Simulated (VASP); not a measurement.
# SnO2 (P1) in VASP: single point with LDA

Aim: the single point of SnO2 with LDA.

Everything below comes from runs of VASP 6.6.1. Logs are shortened: lines on timing, memory, paths and dates and some standing lists are left out, and cuts for length are marked.

**1. The cell of the first run**

The typed cell holds 6 atoms: a = 5.853 Å, b = 5.853 Å, c = 5.853 Å, α = 140.03°, β = 140.03°, γ = 57.80°.

**2. Single point, LDA (atoms moved at random)**

INCAR reads:

```
SYSTEM = SnO2
PREC = Accurate
ENCUT = 520
EDIFF = 1E-6
ISMEAR = 0
SIGMA = 0.05
LREAL = .False.
LASPH = .True.
NELM = 60
ALGO = Normal
ISIF = 2
LWAVE = .False.
LCHARG = .False.
NBANDS = 35
KPAR = 4
```

KPOINTS reads:

```
Automatic mesh
0
Gamma
  10 10 10
  0 0 0
```

POSCAR reads:

```
SnO2
1.0
   -2.0000686112      2.0000686112      5.1236788559
    2.0000686112     -2.0000686112      5.1236788559
    2.0000686112      2.0000686112     -5.1236788559
Sn O
2 4
Direct
    0.8274719798      0.3559304499      0.5986371876
    0.0741263226      0.0632654642      0.1363753862
    0.9440827302      0.7484990733      0.0724002627
    0.9707197711      0.4739850242      0.5044533419
    0.0205787407      0.0578676121     -0.2503531599
    0.4130204555      0.0504523762      0.4384869815
```

Potentials or basis: VASP PAW LDA potentials, release 64 (Sn_d, O).

On the command line:

```bash
$ cat potpaw_LDA.64/Sn_d/POTCAR potpaw_LDA.64/O/POTCAR > POTCAR
$ mpirun -np 4 vasp_std > vasp.out
```

OUTCAR:

```text
SYSTEM = SnO2
   PREC = Accurate
   ENCUT = 520
   EDIFF = 1E-6
   ISMEAR = 0
   LREAL = .False.
   LASPH = .True.
   NELM = 60
   ISIF = 2

 ion  position               nearest neighbor table
   1  0.827  0.356  0.599-   3 1.56   4 1.84   5 1.96   3 2.54   2 2.93   2 2.93   2 3.51   2 3.69

   2  0.074  0.063  0.136-   6 1.32   4 1.82   5 2.01   3 2.03   4 2.28   6 2.70   1 2.93   1 2.93
                             1 3.51   1 3.69
   3  0.944  0.748  0.072-   1 1.56   2 2.03   1 2.54
   4  0.971  0.474  0.504-   2 1.82   1 1.84   2 2.28
   5  0.021  0.058  0.750-   1 1.96   2 2.01
   6  0.413  0.050  0.438-   2 1.32   2 2.70

 -----------------------------------------------------------------------------
|                                                                             |
|           W    W    AA    RRRRR   N    N  II  N    N   GGGG   !!!           |
|           W    W   A  A   R    R  NN   N  II  NN   N  G    G  !!!           |
|           W    W  A    A  R    R  N N  N  II  N N  N  G       !!!           |
|           W WW W  AAAAAA  RRRRR   N  N N  II  N  N N  G  GGG   !            |
|           WW  WW  A    A  R   R   N   NN  II  N   NN  G    G                |
|           W    W  A    A  R    R  N    N  II  N    N   GGGG   !!!           |
|                                                                             |
|     The distance between some ions is very small. Please check the          |
|     nearest-neighbor list in the OUTCAR file.                               |
|     I HOPE YOU KNOW WHAT YOU ARE DOING!                                     |
|                                                                             |
 -----------------------------------------------------------------------------

  LATTYP: Found a body centered tetragonal cell.
 ALAT       =     4.0001372224
 C/A-ratio  =     2.5617515455

  Lattice vectors:

 A1 = (  -2.0000686112,   2.0000686112,   5.1236788559)
 A2 = (   2.0000686112,  -2.0000686112,   5.1236788559)
 A3 = (   2.0000686112,   2.0000686112,  -5.1236788559)

Analysis of symmetry for initial positions (statically):
=====================================================================
 Subroutine PRICEL returns:
 Original cell was already a primitive cell.

 Routine SETGRP: Setting up the symmetry group for a
 body centered tetragonal supercell.

 Subroutine GETGRP returns: Found  1 space group operations
 (whereof  1 operations were pure point group operations)
 out of a pool of 16 trial point group operations.

The static configuration has the point symmetry C_1 .

Analysis of symmetry for dynamics (positions and initial velocities):
=====================================================================
 Subroutine PRICEL returns:
 Original cell was already a primitive cell.
[... 128 lines left out ...]
   NUPDOWN=      -1.0000    fix difference up-down
   EMIN   =  10.00;   EMAX   =-10.00  energy-range for DOS
   EFERMI =   0.00;   METHOD = LEGACY
   ISMEAR =     0;   SIGMA  =   0.05  broadening in eV -4-tet -1-fermi 0-gaus
   EFERMI_NEDOS =   21; number of points for ismear=-14 and -15
   IALGO  =     38    algorithm
   IMIX   =      4    mixing-type and parameters
     AMIX     =   0.40;   BMIX     =  1.00
     AMIX_MAG =   1.60;   BMIX_MAG =  1.00
  volume/ion in A,a.u.               =      13.66        92.21
  Fermi-wavevector in a.u.,A,eV,Ry     =   1.406583  2.658057 26.918799  1.978476
  Thomas-Fermi vector in A             =   2.528929
   LORBIT       =      0    0 simple, 1 ext, 2 COOP (PROOUT), +10 PAW based schemes
   GGA     = CA    functional components
   LHFCALC =     F    Hartree Fock is set to
   AEXX    =    0.0000 exact exchange contribution
   IVDW    =     0    specifies the selected vdW correction
   LEPSILON=     F    determine dielectric tensor
   LRPA    =     F    only Hartree local field effects (RPA)
 non-spin polarized calculation
 Gauss-broadening in eV      SIGMA  =   0.05
  energy-cutoff  :      520.00
  volume of cell :       81.98
 maximum number of plane-waves:      2244
 NGX is ok and might be reduce to    48

 number of electron      52.0000003 magnetization

 Free energy of the ion-electron system (eV)
  ---------------------------------------------------
  ext. energy  EPLUGINS =         0.00000000
  ---------------------------------------------------
  free energy    TOTEN  =       -20.74049240 eV

  energy without entropy =      -20.74049237  energy(sigma->0) =      -20.74049239

 E-fermi :   4.7643     XC(G=0): -10.6991

 val. band max:        4.6176540948   @ k =   0.2000   0.1000   0.3000
 cond. band min:       4.9008077610   @ k =   0.0000   0.0000   0.0000
 fundamental gap:      0.2831536662
 Fermi energy:         4.7642722769

 k-point     1 :       0.0000    0.0000    0.0000
  band No.  band energies     occupation
      1     -20.6678      2.00000
      2     -19.0543      2.00000
      3     -17.3553      2.00000
      4     -16.3982      2.00000
      5     -16.3215      2.00000
      6     -16.1855      2.00000
[... 901 lines left out ...]
     34      16.6211      0.00000
     35      16.9089      0.00000

 [... further k-points ...]

------------------------ aborting loop because EDIFF is reached ----------------------------------------

  FORCE on cell =-STRESS in cart. coord.  units (eV):
  Direction    XX          YY          ZZ          XY          YZ          ZX
  --------------------------------------------------------------------------------------
  -------------------------------------------------------------------------------------
  Total       44.8417208     80.7744950     16.7808127     -0.8790224     10.1435640     -1.6566120
  in kB      876.3168687   1578.5311375    327.9381119    -17.1782475    198.2300426    -32.3742499
  external PRESSURE =     927.5953727 kB  Pullay stress =       0.0000000 kB

 VOLUME and BASIS-vectors are now :
 -----------------------------------------------------------------------------
  energy-cutoff  :      520.00
  volume of cell :       81.98
      direct lattice vectors                 reciprocal lattice vectors
    -2.000068611  2.000068611  5.123678856     0.000000000  0.249991424  0.097586132
     2.000068611 -2.000068611  5.123678856     0.249991424  0.000000000  0.097586132
     2.000068611  2.000068611 -5.123678856     0.249991424  0.249991424  0.000000000

 POSITION                                       TOTAL-FORCE (eV/Angst)
 -----------------------------------------------------------------------------------
      0.25420      2.14043      2.99615       -18.942140     -4.394548     -8.535483
      0.25104      0.29448      0.00521        -0.697178    -60.864163     -1.413870
     -0.24638      0.53599      8.30129        19.642805      3.027965      0.496399
      0.01544      2.00244      4.81755         4.050317     -2.347262      1.271441
      1.57393      1.42476     -3.43902         0.340682      1.541534      1.584162
      0.15184      1.60217      0.12802        -4.394486     63.036474      6.597351
 -----------------------------------------------------------------------------------
    total drift:                                0.000727      0.000828     -0.000908

  FREE ENERGIE OF THE ION-ELECTRON SYSTEM (eV)
  ---------------------------------------------------
  free  energy   TOTEN  =       -20.7404924045 eV

  energy  without entropy=      -20.7404923703  energy(sigma->0) =      -20.74049239
```

It took 14 min on 4 MPI ranks of Intel Xeon Platinum 8259CL at 2.50GHz (Skylake/Cascade Lake), shared host; peak memory 1.1 GiB.

Results:

```yaml
Free_energy: -20.7405 eV
Pressure: 92.8 GPa
Largest_force: 63.533 eV/Å
Band_gap_on_the_k_mesh: 0.28 eV (least direct gap 0.61 eV)
```

Forces on the atoms (eV/Å):
```
Sn  -18.942  -4.395  -8.535
Sn   -0.697 -60.864  -1.414
O    19.643   3.028   0.496
O     4.050  -2.347   1.271
O     0.341   1.542   1.584
O    -4.394  63.036   6.597
```

Stress tensor (GPa, compression positive):
```
 87.63  -1.72  -3.24
 -1.72 157.85  19.82
 -3.24  19.82  32.79
```

Caveat: the cell differs from its parent crystal (atoms moved at random); atoms lie so close that the PAW spheres overlap strongly, which falsifies energies and pressures; the stress differs along the axes, from 33 to 158 GPa; semilocal functionals underestimate gaps, and a narrow one can read as zero; spin-orbit coupling is left out, which moves the levels of the heavy elements; forces of over 1 eV/Å act on the atoms, so gaps and moduli don't describe the material at rest. A k mesh can miss the band edges.
